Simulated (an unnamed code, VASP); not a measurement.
# One calculation of Be2C, two programs

```
C Be
1.0
     0.00000    2.16500    2.16500
     2.16500    0.00000    2.16500
     2.16500    2.16500    0.00000
C Be
1 2
Direct
  0.00000 0.00000 0.00000
  0.75000 0.75000 0.75000
  0.25000 0.25000 0.25000
```

Alike in both runs: functional LDA; k mesh 11 × 11 × 11; occupations fermi-dirac, width 0.05 eV; no spin polarisation.

```csv
,VASP,unnamed code
version,VASP 6.6.1,unnamed code
potentials or method,"VASP PAW LDA potentials, release 64 (C, Be), cutoff 600 eV","all-electron LAPW, scalar-relativistic"
task,single point,band structure
```

The unnamed code gave:

| Quantity | Value |
| --- | --- |
| gap on the k mesh at the Fermi level (eV) | 1.28 |
| least direct gap on the mesh (eV) | 4.03 |
| pressure (GPa) | -8.8 |

Problem. Estimate VASP's values.

Solution. gap on the k mesh at the Fermi level (eV): 1.27; least direct gap on the mesh (eV): 4.02; pressure (GPa): -8.2.

LDA's correlation is that of Perdew and Zunger in VASP and of Perdew and Wang (1992) in the unnamed code. The unnamed code ran all-electron here, and VASP with PAW potentials.

Time and hardware:

|  | VASP | unnamed code |
| --- | --- | --- |
| wall time | not given | 4.7 s |
| run on | 1 core | 2 threads |
| processor | AMD EPYC 9R45 (Zen 5) | AMD EPYC 7R43 (Zen 3) |
| launch command | `mpirun -np 1 vasp_std > vasp.out` | `dft run input.yaml --threads 2 --pin off --max-ram 8192MiB --backend cpu --events-out ev --progress --plain --runs-dir out` |

Each run was timed once on a shared host, so it is rough. A run may also have computed things that aren't shown. The unnamed code was a development build.
